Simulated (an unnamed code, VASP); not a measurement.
CaO: VASP beside the unnamed code

File POSCAR:

```
CaO
1.0
    0.0000000000      2.4155243932      2.4155243932
    2.4155243932      0.0000000000      2.4155243932
    2.4155243932      2.4155243932      0.0000000000
Ca O
1 1
Direct
    0.0000000000      0.0000000000      0.0000000000
    0.5000000000      0.5000000000      0.5000000000
```

File INCAR.step1:

```
SYSTEM = CaO
PREC = Accurate
ENCUT = 1480
ISMEAR = 0
SIGMA = 0.02
LREAL = .False.
LASPH = .True.
NELM = 120
NBANDS = 15
GGA = PE
ALGO = Normal
EDIFF = 1E-5
LWAVE = .True.
LCHARG = .False.
GGA_COMPAT = .False.
```

INCAR.step2

```
SYSTEM = CaO
PREC = Accurate
ENCUT = 1480
EDIFF = 1E-6
ISMEAR = 0
SIGMA = 0.02
LREAL = .False.
LASPH = .True.
NELM = 120
ALGO = Normal
ISIF = 2
LWAVE = .False.
LCHARG = .False.
METAGGA = R2SCAN
LMIXTAU = .True.
NBANDS = 15
ISTART = 1
GGA_COMPAT = .False.
```

The input KPOINTS:

```
Automatic mesh
0
Gamma
  8 8 8
  0 0 0
```

Input for the unnamed code:

```yaml
crystal:
  lattice:
    - [0.0, 2.4155243932, 2.4155243932]
    - [2.4155243932, 0.0, 2.4155243932]
    - [2.4155243932, 2.4155243932, 0.0]
  atoms:
    - { symbol: Ca, position: [0.0, 0.0, 0.0] }
    - { symbol: O, position: [0.5, 0.5, 0.5] }
basis:
  ecutwfc: 500
kpoints:
  mp_grid: { grid: [8, 8, 8] }
  band_path:
    path:
      - [[0.0, 0.0, 0.0], [0.5, 0.0, 0.5], [0.625, 0.25, 0.625]]
      - [[0.375, 0.375, 0.75], [0.0, 0.0, 0.0], [0.5, 0.5, 0.5], [0.5, 0.25, 0.75], [0.5, 0.0, 0.5]]
    npoints: 14
hamiltonian:
  xc: r2scan
scf:
  occupations: { method: gaussian, width: 0.02 }
  n_extra_bands: 6
output:
  forces: true
  stress: true
  eigenvalues: true
  populations: true
  dos: { projected: true, de: 0.02, nscf_kmesh: { grid: [12, 12, 12] } }
  bader: true
  write_density: true
  write_potential: true
  elf: true
  volumetric_format: npy
```

Alike in both runs: task single point; functional r2SCAN; k mesh 8 × 8 × 8; occupations gaussian, width 0.02 eV; no spin polarisation.

```csv
,VASP,unnamed code
version,VASP 6.6.1,unnamed code
potentials or method,"VASP PAW PBE potentials, release 64 (Ca_sv, O_h)","scalar-relativistic, plane waves, PAW"
plane-wave cutoff (eV),1480,500
valence electrons in the cell,16,16
```

VASP gave:

| Item | Value |
| --- | --- |
| gap on the k mesh at the Fermi level (eV) | 4.20 |
| least direct gap on the mesh (eV) | 4.57 |
| pressure (GPa) | -1.6 |

Problem. What did the unnamed code give for the same quantities?

Solution. gap on the k mesh at the Fermi level (eV): 4.20; least direct gap on the mesh (eV): 4.58; pressure (GPa): -2.5.

VASP's potentials were made for PBE, not for r2SCAN.

Run times:

|  | VASP | unnamed code |
| --- | --- | --- |
| wall time | not given | 13 s |
| run on | 1 core | 1 thread |
| processor | Intel Xeon 6975P-C (Granite Rapids) | Arm Neoverse V1 |
| launch command | `mpirun -np 1 vasp_std > vasp.out` | `dft run input.yaml --threads 1 --pin off --max-ram 2560MiB --backend cpu --events-out ev --progress --plain --runs-dir out` |

Each run was timed once on a host shared with other jobs, which can slow it. A run may also have computed things that aren't shown. The unnamed code was a development build.
